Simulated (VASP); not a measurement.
**SnO: single point with PBEsol**

SnO:

```
Sn O
1.0
     3.80200    0.00000    0.00000
     0.00000    3.80200    0.00000
     0.00000    0.00000    4.83600
Sn O
2 2
Direct
  0.00000 0.50000 0.23850
  0.50000 0.00000 0.76150
  0.96055 0.00000 0.93797
  0.50000 0.50000 0.00000
```

This cell differs from its parent crystal: atom 3 (O) moved by (-0.150, -0.300) A along x and z.

```
Program                : VASP 6.6.1
Task                   : single point
Functional             : PBEsol
Potentials or basis    : VASP PAW PBE potentials, release 64 (Sn_d, O)
Cutoff                 : 520 eV
k mesh                 : 12 × 12 × 10
Occupations            : gaussian, width 0.15 eV
Spin                   : no spin polarisation
Dipole correction      : no
Further INCAR settings : ALGO = Normal; EDIFF = 1e-07; NBANDS = 28
```

| Quantity | Value |
| --- | --- |
| Pressure | 2.9 GPa |
| Largest force | 3.577 eV/Å |
| Band gap on the k mesh | zero (bands 20 and 21 overlap by 0.13 eV) |

Forces on the atoms (eV/Å):
```
Sn  -0.119  0.000 -0.450
Sn  -1.831  0.000 -1.913
O    2.652  0.000  2.400
O   -0.702  0.000 -0.036
```

Stress tensor (GPa, compression positive):
```
 9.93  0.00  3.05
 0.00 -2.35  0.00
 3.05  0.00  1.08
```

Levels at points of the mesh, in eV from the Fermi level:
| k point | band 17 | band 18 | band 19 | band 20 | band 21 | band 22 | band 23 | band 24 |
| --- | --- | --- | --- | --- | --- | --- | --- | --- |
| (0.00, 0.00, 0.00) | -3.80 | -3.56 | -2.97 | -0.13 | 2.01 | 4.15 | 4.22 | 4.71 |
| (0.50, 0.00, 0.00) | -4.78 | -4.27 | -3.02 | -2.56 | 3.32 | 4.08 | 4.78 | 5.30 |
| (0.00, 0.50, 0.00) | -5.18 | -4.93 | -2.76 | -2.43 | 2.14 | 2.42 | 5.48 | 5.76 |
| (0.50, 0.50, 0.00) | -2.88 | -2.72 | -2.12 | -1.38 | -0.23 | -0.04 | 3.96 | 4.65 |
| (0.00, 0.00, 0.50) | -3.64 | -3.19 | -2.95 | -2.17 | 1.48 | 2.52 | 3.36 | 3.59 |
| (0.50, 0.00, 0.50) | -5.07 | -4.21 | -2.33 | -1.52 | 2.44 | 2.89 | 4.33 | 5.35 |
| (0.00, 0.50, 0.50) | -5.42 | -4.87 | -2.02 | -1.29 | 1.89 | 2.39 | 5.29 | 5.52 |
| (0.50, 0.50, 0.50) | -3.41 | -3.10 | -2.23 | -1.93 | 1.73 | 2.24 | 3.87 | 4.26 |

Run time: 11 min on 1 thread of Intel Xeon 8481C (shared host), peak memory 0.71 GiB.

Caveat: the cell differs from its parent crystal (atom 3 (O) moved by (-0.150, -0.300) A along x and z); the stress differs along the axes, from -2 to 10 GPa; semilocal functionals underestimate gaps, and a narrow one can read as zero; the PAW data sets were made with another functional, which shifts forces and pressure a little; spin-orbit coupling is left out, which moves the levels of the heavy elements.
